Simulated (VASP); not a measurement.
# InSb (F-43m) in VASP: notebook, part 2 of 3

VASP 6.6.1. Earlier steps stand in the parts before.

**3. Single point, PBEsol**

Contents of INCAR:

```
SYSTEM = InSb
PREC = Accurate
ENCUT = 500
EDIFF = 1E-6
ISMEAR = -1
SIGMA = 0.02
LREAL = .False.
LASPH = .True.
NELM = 120
ALGO = Normal
ISIF = 2
LWAVE = .False.
LCHARG = .False.
GGA = PS
NBANDS = 16
GGA_COMPAT = .False.
```

Contents of KPOINTS:

```
regular mesh
0
Gamma
  4 4 4
  0 0 0
```

Contents of POSCAR:

```
InSb
1.0
    0.0000000000      3.2795130034      3.2795130034
    3.2795130034      0.0000000000      3.2795130034
    3.2795130034      3.2795130034      0.0000000000
In Sb
1 1
Direct
    0.0000000000      0.0000000000      0.0000000000
    0.2500000000      0.2500000000      0.2500000000
```

Potentials or basis: VASP PAW PBE potentials, release 64 (In_d, Sb).

Command:

```bash
$ cat potpaw_PBE.64/In_d/POTCAR potpaw_PBE.64/Sb/POTCAR > POTCAR
$ mpirun -np 1 vasp_std > vasp.out
```

It took 14 s on 1 thread of Intel Xeon (Emerald Rapids), shared host; peak memory 0.2 GiB.

It converged, with:

```
Free energy            : -7.5498 eV
Pressure               : -0.3 GPa
Band gap on the k mesh : zero (filled and empty bands touch)
```

Levels at points of the mesh, in eV from the Fermi level:
| k point | band 6 | band 7 | band 8 | band 9 | band 10 | band 11 | band 12 | band 13 |
| --- | --- | --- | --- | --- | --- | --- | --- | --- |
| (0.00, 0.00, 0.00) | -10.53 | -0.49 | -0.01 | -0.01 | -0.01 | 2.90 | 2.90 | 2.90 |
| (0.50, 0.00, 0.00) | -9.25 | -5.52 | -0.98 | -0.98 | 0.38 | 3.73 | 3.73 | 5.95 |
| (0.50, 0.50, 0.00) | -8.67 | -5.83 | -2.18 | -2.18 | 1.26 | 1.29 | 7.88 | 7.88 |

Caveat: the k points lie up to 0.41 Å⁻¹ apart; semilocal functionals underestimate gaps, and a narrow one can read as zero; the PAW data sets were made with another functional, which shifts forces and pressure a little; spin-orbit coupling is left out, which moves the levels of the heavy elements.

**4. Single point, PBEsol**

Contents of INCAR:

```
PREC     = Accurate       # precision mode
ENCUT    = 500            # plane-wave cutoff, eV
EDIFF    = 1E-6           # SCF threshold, eV
ISMEAR   = -1             # smearing method
SIGMA    = 0.5            # smearing width, eV
LREAL    = F              # projectors in reciprocal space
LASPH    = T              # aspherical terms in the spheres
NELM     = 120            # most SCF steps
ALGO     = Normal         # electronic algorithm
ISIF     = 2              # what is computed and relaxed
LWAVE    = F              # write WAVECAR
LCHARG   = F              # write CHGCAR
GGA      = PS             # functional
NBANDS   = 16             # bands
GGA_COMPAT= F
```

Contents of KPOINTS:

```
regular mesh
0
Gamma
  4 4 4
```

POSCAR is that of step 3.

Potentials or basis: VASP PAW PBE potentials, release 64 (In_d, Sb).

Command:

```bash
$ cat potpaw_PBE.64/In_d/POTCAR potpaw_PBE.64/Sb/POTCAR > POTCAR
$ mpirun -np 1 vasp_std > vasp.out
```

OUTCAR:

```text
PREC = Accurate
   ENCUT = 500
   EDIFF = 1E-6
   ISMEAR = -1
   LREAL = F
   LASPH = T
   NELM = 120
   ISIF = 2
   GGA = PS

 ion  position               nearest neighbor table
   1  0.000  0.000  0.000-   2 2.84   2 2.84   2 2.84   2 2.84
   2  0.250  0.250  0.250-   1 2.84   1 2.84   1 2.84   1 2.84

  LATTYP: Found a face centered cubic cell.
 ALAT       =     6.5590260068

  Lattice vectors:

 A1 = (   0.0000000000,   3.2795130034,   3.2795130034)
 A2 = (   3.2795130034,   0.0000000000,   3.2795130034)
 A3 = (   3.2795130034,   3.2795130034,   0.0000000000)

Analysis of symmetry for initial positions (statically):
=====================================================================
 Subroutine PRICEL returns:
 Original cell was already a primitive cell.

 Routine SETGRP: Setting up the symmetry group for a
 face centered cubic supercell.

 Subroutine GETGRP returns: Found 24 space group operations
 (whereof 24 operations were pure point group operations)
 out of a pool of 48 trial point group operations.

The static configuration has the point symmetry T_d .

Analysis of symmetry for dynamics (positions and initial velocities):
=====================================================================
 Subroutine PRICEL returns:
 Original cell was already a primitive cell.

 Routine SETGRP: Setting up the symmetry group for a
 face centered cubic supercell.

 Subroutine GETGRP returns: Found 24 space group operations
 (whereof 24 operations were pure point group operations)
 out of a pool of 48 trial point group operations.

The dynamic configuration has the point symmetry T_d .

 Subroutine INISYM returns: Found 24 space group operations
 (whereof 24 operations are pure point group operations),
 and found     1 'primitive' translations

----------------------------------------------------------------------------------------

                                     Primitive cell

  volume of cell :      70.5437

  direct lattice vectors                    reciprocal lattice vectors
     0.000000000  3.279513003  3.279513003    -0.152461661  0.152461661  0.152461661
     3.279513003  0.000000000  3.279513003     0.152461661 -0.152461661  0.152461661
     3.279513003  3.279513003  0.000000000     0.152461661  0.152461661 -0.152461661

  length of vectors
     4.637931767  4.637931767  4.637931767     0.264071343  0.264071343  0.264071343

  position of ions in fractional coordinates (direct lattice)
     0.000000000  0.000000000  0.000000000
     0.250000000  0.250000000  0.250000000

  ion indices of the primitive-cell ions
   primitive index   ion index
                 1           1
                 2           2

----------------------------------------------------------------------------------------

 KPOINTS: regular mesh

Automatic generation of k-mesh.
 Grid dimensions read from file:
 generate k-points for:    4    4    4

 Generating k-lattice:

  Cartesian coordinates                     Fractional coordinates (reciprocal lattice)
    -0.038115415  0.038115415  0.038115415     0.250000000  0.000000000  0.000000000
     0.038115415 -0.038115415  0.038115415     0.000000000  0.250000000  0.000000000
     0.038115415  0.038115415 -0.038115415     0.000000000  0.000000000  0.250000000

  Length of vectors
     0.066017836  0.066017836  0.066017836

  Shift w.r.t. Gamma in fractional coordinates (k-lattice)
     0.000000000  0.000000000  0.000000000

 Subroutine IBZKPT returns following result:
 ===========================================

 Found      8 irreducible k-points:

 Following reciprocal coordinates:
            Coordinates               Weight
  0.000000  0.000000  0.000000      1.000000
  0.250000  0.000000  0.000000      8.000000
  0.500000  0.000000  0.000000      4.000000
  0.250000  0.250000  0.000000      6.000000
  0.500000  0.250000  0.000000     24.000000
 -0.250000  0.250000  0.000000     12.000000
  0.500000  0.500000  0.000000      3.000000
 -0.250000  0.500000  0.250000      6.000000
   k-points           NKPTS =      8   k-points in BZ     NKDIM =      8   number of bands    NBANDS=     16
   number of dos      NEDOS =    301   number of ions     NIONS =      2
   total plane-waves  NPLWV =  46656
   dimension x,y,z NGX =    36 NGY =   36 NGZ =   36
   dimension x,y,z NGXF=    72 NGYF=   72 NGZF=   72
   ions per type =               1   1
   NGX,Y,Z   is equivalent  to a cutoff of  12.90, 12.90, 12.90 a.u.
   NGXF,Y,Z  is equivalent  to a cutoff of  25.81, 25.81, 25.81 a.u.
 SYSTEM =  unknown system
   PREC   = accura    normal or accurate (medium, high low for compatibility)
   ISTART =      0    job   : 0-new  1-cont  2-samecut
   ICHARG =      2    charge: 1-file 2-atom 10-const
   ISPIN  =      1    spin polarized calculation?
   LNONCOLLINEAR =      F non collinear calculations
   LSORBIT =      F    spin-orbit coupling
   LASPH  =      T    aspherical Exc in radial PAW
   ENCUT  =  500.0 eV  36.75 Ry    6.06 a.u.   8.46  8.46  8.46*2*pi/ulx,y,z
   NELM   =    120;   NELMIN=  2; NELMDL= -5     # of ELM steps
   EDIFF  = 0.1E-05   stopping-criterion for ELM
   LREAL  =      F    real-space projection
   EDIFFG = 0.1E-04   stopping-criterion for IOM
   NSW    =      0    number of steps for IOM
   IBRION =     -1    ionic relax: 0-MD 1-quasi-New 2-CG
   NFREE  =      0    steps in history (QN), initial steepest desc. (CG)
   ISIF   =      2    stress and relaxation
   ISYM   =      2    0-nonsym 1-usesym 2-fastsym
   POTIM  = 0.5000    time-step for ionic-motion
   TEBEG  =    0.0;   TEEND  =   0.0 temperature during run
   PSTRESS=    0.0 pullay stress
   NELECT =      18.0000    total number of electrons
   NUPDOWN=      -1.0000    fix difference up-down
   EMIN   =  10.00;   EMAX   =-10.00  energy-range for DOS
   EFERMI =   0.00;   METHOD = LEGACY
   ISMEAR =    -1;   SIGMA  =   0.50  broadening in eV -4-tet -1-fermi 0-gaus
   EFERMI_NEDOS =   21; number of points for ismear=-14 and -15
   IALGO  =     38    algorithm
   IMIX   =      4    mixing-type and parameters
     AMIX     =   0.40;   BMIX     =  1.00
     AMIX_MAG =   1.60;   BMIX_MAG =  1.00
  volume/ion in A,a.u.               =      35.27       238.03
  Fermi-wavevector in a.u.,A,eV,Ry     =   1.038356  1.962208 14.669575  1.078183
  Thomas-Fermi vector in A             =   2.172837
   LORBIT       =      0    0 simple, 1 ext, 2 COOP (PROOUT), +10 PAW based schemes
   GGA     = PS    functional components
   LHFCALC =     F    Hartree Fock is set to
   AEXX    =    0.0000 exact exchange contribution
   IVDW    =     0    specifies the selected vdW correction
   LEPSILON=     F    determine dielectric tensor
   LRPA    =     F    only Hartree local field effects (RPA)
 non-spin polarized calculation
  energy-cutoff  :      500.00
  volume of cell :       70.54
 maximum number of plane-waves:      1812
 NGX is ok and might be reduce to    36

 number of electron      17.9999999 magnetization

 Free energy of the ion-electron system (eV)
  ---------------------------------------------------
  ext. energy  EPLUGINS =         0.00000000
  ---------------------------------------------------
  free energy    TOTEN  =        -7.79192246 eV

  energy without entropy =       -7.16566922  energy(sigma->0) =       -7.47879584

 E-fermi :   4.7669     XC(G=0):  -8.7235

 val. band max:        4.5622426150   @ k =   0.0000   0.0000   0.0000
 cond. band min:       4.9833452184   @ k =   0.5000   0.0000   0.0000
 fundamental gap:      0.4211026033
 Fermi energy:         4.7668822245

 k-point     1 :       0.0000    0.0000    0.0000
  band No.  band energies     occupation
      1      -9.8570      2.00000
      2      -9.8570      2.00000
      3      -9.8570      2.00000
      4      -9.7790      2.00000
      5      -9.7790      2.00000
      6      -5.9575      2.00000
[... 8 lines left out ...]
     15      12.7849      0.00000
     16      12.7849      0.00000
[... 115 lines left out ...]
 k-point     8 :      -0.2500    0.5000    0.2500
  band No.  band energies     occupation
      1      -9.9183      2.00000
      2      -9.8314      2.00000
      3      -9.8199      2.00000
      4      -9.7873      2.00000
      5      -9.7767      2.00000
      6      -4.0800      2.00000
[... 8 lines left out ...]
     15      14.1547      0.00000
     16      14.8271      0.00000

------------------------ aborting loop because EDIFF is reached ----------------------------------------

  FORCE on cell =-STRESS in cart. coord.  units (eV):
  Direction    XX          YY          ZZ          XY          YZ          ZX
  --------------------------------------------------------------------------------------
  -------------------------------------------------------------------------------------
  Total        0.3415805      0.3415805      0.3415805      0.0000000     -0.0000000     -0.0000000
  in kB        7.7579262      7.7579262      7.7579262      0.0000000     -0.0000000     -0.0000000
  external PRESSURE =       7.7579262 kB  Pullay stress =       0.0000000 kB

 VOLUME and BASIS-vectors are now :
 -----------------------------------------------------------------------------
  energy-cutoff  :      500.00
  volume of cell :       70.54
      direct lattice vectors                 reciprocal lattice vectors
     0.000000000  3.279513003  3.279513003    -0.152461661  0.152461661  0.152461661
     3.279513003  0.000000000  3.279513003     0.152461661 -0.152461661  0.152461661
     3.279513003  3.279513003  0.000000000     0.152461661  0.152461661 -0.152461661

 POSITION                                       TOTAL-FORCE (eV/Angst)
 -----------------------------------------------------------------------------------
      0.00000      0.00000      0.00000         0.000000      0.000000      0.000000
      1.63976      1.63976      1.63976        -0.000000     -0.000000     -0.000000
 -----------------------------------------------------------------------------------
    total drift:                                0.000000      0.000000      0.000000

  FREE ENERGIE OF THE ION-ELECTRON SYSTEM (eV)
  ---------------------------------------------------
  free  energy   TOTEN  =        -7.7919224633 eV

  energy  without entropy=       -7.1656692162  energy(sigma->0) =       -7.47879584
```

Wall time 7.3 s (1 thread of Intel Xeon 8481C, shared host); peak memory 0.2 GiB.

Results:

| Quantity | Value |
| --- | --- |
| Free energy | -7.7919 eV |
| Pressure | 0.8 GPa |
| Band gap on the k mesh | zero (filled and empty bands touch) |

Levels at points of the mesh, in eV from the Fermi level:
```tsv
k point	band 6	band 7	band 8	band 9	band 10	band 11	band 12	band 13
(0.00, 0.00, 0.00)	-10.72	-0.66	-0.20	-0.20	-0.20	2.75	2.75	2.75
(0.50, 0.00, 0.00)	-9.44	-5.68	-1.16	-1.16	0.22	3.58	3.58	5.77
(0.50, 0.50, 0.00)	-8.88	-5.98	-2.36	-2.36	1.09	1.13	7.71	7.71
```

Caveat: the k points lie up to 0.41 Å⁻¹ apart; so wide a smearing shifts energies and pressures; semilocal functionals underestimate gaps, and a narrow one can read as zero; the PAW data sets were made with another functional, which shifts forces and pressure a little; spin-orbit coupling is left out, which moves the levels of the heavy elements.

[end of part 2 of 3]

The gap in the log of VASP goes by the Fermi energy; the results here count the filled bands.